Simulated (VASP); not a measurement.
## As: single point with revPBE+D3(BJ)

As, a sheet with vacuum:

```xyz
2
Lattice="3.5651 0.0000 0.0000 -1.7825 3.0874 0.0000 0.0000 0.0000 26.6000" Properties=species:S:1:pos:R:3 pbc="T T T"
As    0.0000    2.0583    6.9977
As    1.7825    1.0291    8.4023
```

```json
{
 "Program": "VASP 6.6.1",
 "Task": "single point",
 "Functional": "revPBE",
 "Dispersion": "D3(BJ)",
 "Potentials or basis": "VASP PAW PBE potentials, release 64 (As)",
 "Cutoff": "400 eV",
 "k mesh": "12 × 12 × 1",
 "Occupations": "gaussian, width 0.03 eV",
 "Spin": "no spin polarisation"
}
```

| Property | Result |
| --- | --- |
| Largest force | 0.079 eV/Å |
| Band gap on the k mesh | 1.56 eV (least direct gap 2.11 eV) |
| Dispersion energy per atom | -0.433 eV |

Forces in eV/Å, atoms in the order of the input:
```
As   0.000  0.000 -0.079
As   0.000  0.000  0.079
```

Levels at points of the mesh, in eV from the valence-band top:
| k point | band 2 | band 3 | band 4 | band 5 | band 6 | band 7 | band 8 | band 9 |
| --- | --- | --- | --- | --- | --- | --- | --- | --- |
| (0.00, 0.00, 0.00) | -7.32 | -0.74 | 0.00 | 0.00 | 2.11 | 3.51 | 3.51 | 4.62 |
| (0.50, 0.00, 0.00) | -9.22 | -3.57 | -1.95 | -1.73 | 1.95 | 3.02 | 4.48 | 6.19 |

It used 50 s of CPU time on 1 thread of Intel Xeon 8481C, on a shared host.

Caveat: the PAW data sets were made with another functional, which shifts forces and pressure a little.
